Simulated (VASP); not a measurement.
A run of VASP 6.6.1:

Contents of POSCAR:

```
PtSe2
1.0
    3.7027862523      0.0000000000      0.0000000000
   -1.8513931261      3.2067069593      0.0000000000
    0.0000000000      0.0000000000     30.0620632936
Pt Se
1 2
Direct
    0.0000000000      0.0000000000      0.2993806484
    0.3333333333      0.6666666667      0.3432360092
    0.6666666667      0.3333333333      0.2555252876
```

INCAR.step1

```
SYSTEM = PtSe2
  PREC = Accurate
  ENCUT = 520
  ISMEAR = 0
  SIGMA = 0.01
  LREAL = .FALSE.
  LASPH = .TRUE.
  NELM = 60
  LDIPOL = .TRUE.
  IDIPOL = 3
  DIPOL = 0.5 0.5 0.299
  NBANDS = 18
  GGA = PE
  ALGO = Normal
  EDIFF = 1E-4
  LWAVE = .TRUE.
  LCHARG = .FALSE.
```

Contents of INCAR.step2:

```
SYSTEM = PtSe2
  PREC = Accurate
  ENCUT = 520
  EDIFF = 1E-6
  ISMEAR = 0
  SIGMA = 0.01
  LREAL = .FALSE.
  LASPH = .TRUE.
  NELM = 60
  ALGO = Normal
  ISIF = 2
  LWAVE = .FALSE.
  LCHARG = .FALSE.
  LDIPOL = .TRUE.
  IDIPOL = 3
  DIPOL = 0.5 0.5 0.299
  METAGGA = R2SCAN
  LMIXTAU = .TRUE.
  NBANDS = 18
  ISTART = 1
```

KPOINTS

```
Automatic mesh
0
G
  12 12 1
  0 0 0
```

Potentials or basis: VASP PAW PBE potentials, release 64 (Pt, Se).

The run is started by

```bash
$ cat potpaw_PBE.64/Pt/POTCAR potpaw_PBE.64/Se/POTCAR > POTCAR
$ cp INCAR.step1 INCAR
$ mpirun -np 1 vasp_std > vasp.out
$ cp INCAR.step2 INCAR
$ mpirun -np 1 vasp_std > vasp.out
```

Hardware: 1 thread of Intel Xeon 8259CL, with other jobs on the host.

Task: How long does it take, and how much memory?

Result: Run time: 20 min on 1 thread of Intel Xeon 8259CL (shared host), peak memory 0.53 GiB. Counts: k points 19.
